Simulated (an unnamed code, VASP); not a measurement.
One calculation of Sr, two programs

```
CELL_PARAMETERS angstrom
4.09450 0.00000 0.00000
-2.04725 3.54594 0.00000
0.00000 0.00000 6.69750
ATOMIC_POSITIONS crystal
Sr 0.33333 0.66667 0.25000
Sr 0.66667 0.33333 0.75000
```

Change from the starting cell: strain -0.050 along x and y, -0.050 along z, atoms carried along.

Alike in both runs: task single point; functional r2SCAN; k mesh 12 × 12 × 8; occupations gaussian, width 0.15 eV; no spin polarisation.

```csv
,VASP,unnamed code
version,VASP 6.6.1,unnamed code
potentials or method,"VASP PAW PBE potentials, release 64 (Sr_sv)","scalar-relativistic, plane waves, PAW"
plane-wave cutoff (eV),520,500
valence electrons in the cell,20,20
```

|  | VASP | unnamed code | unnamed code less VASP |
| --- | --- | --- | --- |
| gap on the k mesh at the Fermi level (eV) | none | none | - |
| pressure (GPa) | 2.4 | 2.4 | -0.02 |
| traceless stress, the component that is largest in VASP (GPa) | 0.26 | 0.26 | 0.000 |

VASP's potentials were made for PBE, not for r2SCAN. A gap of «none» marks a metal or a gap that the smearing closes. With one functional, cell and mesh, what is left measures potentials, basis and numerics.

How long it took:

|  | VASP | unnamed code |
| --- | --- | --- |
| wall time | not given | 20 s |
| run on | 1 core | 1 thread |
| processor | AMD EPYC 7R13 (Zen 3) | Arm Neoverse V1 |
| launch command | `mpirun -np 1 vasp_std > vasp.out` | `dft run input.yaml --threads 1 --pin off --max-ram 2560MiB --backend cpu --events-out ev --progress --plain --runs-dir out` |

Each run was timed once on a host shared with other jobs, which can slow it. A time includes anything else that the run computed. The unnamed code was a development build.
